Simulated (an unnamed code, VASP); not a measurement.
Pt: VASP beside the unnamed code

Contents of INCAR:

```
PREC = Accurate
ENCUT = 520
EDIFF = 1E-6
ISMEAR = -1
SIGMA = 0.1
LREAL = False
LASPH = True
NELM = 150
ALGO = Normal
ISIF = 2
LWAVE = False
LCHARG = False
MAGMOM = 0 0 0
LORBIT = 11
LSORBIT = True
GGA_COMPAT = False
LORBMOM = True
LMAXMIX = 4
GGA = CA
NBANDS = 21
```

The input KPOINTS:

```
Automatic mesh
0
Gamma
  14 14 14
```

Contents of POSCAR:

```
Pt
1.0
   -1.5514802714      1.5514802714      1.5514802714
    1.5514802714     -1.5514802714      1.5514802714
    1.5514802714      1.5514802714     -1.5514802714
Pt
1
Direct
    0.0000000000      0.0000000000      0.0000000000
```

Input for the unnamed code:

```yaml
crystal:
  lattice:
    - [-1.5514802714, 1.5514802714, 1.5514802714]
    - [1.5514802714, -1.5514802714, 1.5514802714]
    - [1.5514802714, 1.5514802714, -1.5514802714]
  atoms:
    - { symbol: Pt, position: [0.0, 0.0, 0.0] }
hamiltonian:
  xc: lda
  pseudopotentials:
    kind: paw_fr
    paw:
      Pt: "pseudopotentials/Pt.paw"
basis:
  ecutwfc: 420
  fft_grid_basis: typed
kpoints:
  mp_grid: { grid: [14, 14, 14], shift: [0, 0, 0] }
magnetization:
  noncollinear: true
  spin_orbit: true
scf:
  occupations: { method: fermi_dirac, width: 0.1 }
```

Alike in both runs: task single point; functional LDA; k mesh 14 × 14 × 14; occupations fermi-dirac, width 0.1 eV; non-collinear spin, spin-orbit coupling.

```csv
,VASP,unnamed code
version,VASP 6.6.1,unnamed code
potentials or method,"VASP PAW LDA potentials, release 64 (Pt), cutoff 520 eV","plane waves (420 eV) with PAW, fully relativistic with spin-orbit coupling"
valence electrons in the cell,10,18
```

```tsv
	VASP	unnamed code	unnamed code less VASP
net moment per atom (μB)	0.00	0.00	0.000
```

LDA's correlation is that of Perdew and Zunger in VASP and of Perdew and Wang (1992) in the unnamed code. VASP's potentials hold 10 valence electrons a cell and the unnamed code's 18, so a difference there can come from the potentials and not from the codes.

Time and hardware:

|  | VASP | unnamed code |
| --- | --- | --- |
| wall time | not given | 1.7 s |
| run on | 1 core | 2 threads |
| processor | Intel Xeon 6975P-C (Granite Rapids) | Arm Neoverse V2 |
| launch command | `mpirun -np 1 vasp_ncl > vasp.out` | not recorded |

Each run was timed once on a shared host, so it is rough. A time includes anything else that the run computed. The unnamed code was a development build.
